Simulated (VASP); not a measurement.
A run of VASP 6.6.1 is set up as follows.

Contents of INCAR:

```
SYSTEM = TaN
  ALGO = Normal
  EDIFF = 1E-8
  ENCUT = 520
  GGA = PS
  GGA_COMPAT = .FALSE.
  ISIF = 2
  ISMEAR = -1
  ISPIN = 2
  LASPH = .TRUE.
  LCHARG = .FALSE.
  LEFG = .TRUE.
  LMAXMIX = 4
  LORBIT = 11
  LREAL = .FALSE.
  LWAVE = .FALSE.
  MAGMOM = 2 0
  NBANDS = 20
  NELM = 200
  PREC = Accurate
  SIGMA = 0.05
```

Contents of KPOINTS:

```
k-points
0
G
  18 18 16
  0 0 0
```

Contents of POSCAR:

```
TaN
1.0
    2.9379988584      0.0000000000      0.0000000000
   -1.4689994292      2.5443816477      0.0000000000
    0.0000000000      0.0000000000      2.8830000000
Ta N
1 1
Direct
    0.3333333333      0.6666666667      0.5000000000
    0.0000000000      0.0000000000      0.0000000000
```

Potentials or basis: VASP PAW PBE potentials, release 64 (Ta_sv_GW, N).

Command:

```sh
$ cat potpaw_PBE.64/Ta_sv_GW/POTCAR potpaw_PBE.64/N/POTCAR > POTCAR
$ mpirun -np 1 vasp_std > vasp.out
```

(1) Predict the pressure.

(2) What does it give for the net moment?

(3) Estimate the band gap on the k mesh.

## Answers

(1) -5.1 GPa.

(2) 0.00 μB per cell.

(3) zero (filled and empty bands overlap).

Caveat: the cell stands under tension; without QUAD_EFG the Cq values of the log hold for a quadrupole moment of 1 mb, not for the nuclei; the PAW data sets were made with another functional, which shifts forces and pressure a little; spin-orbit coupling is left out, which moves the levels of the heavy elements.

Run time: the VASP run behind this (2 atoms in its input) took 1.9 min (wall time) on one MPI rank of Intel Xeon 6975P-C (Granite Rapids). The host was shared, so the time is rough.
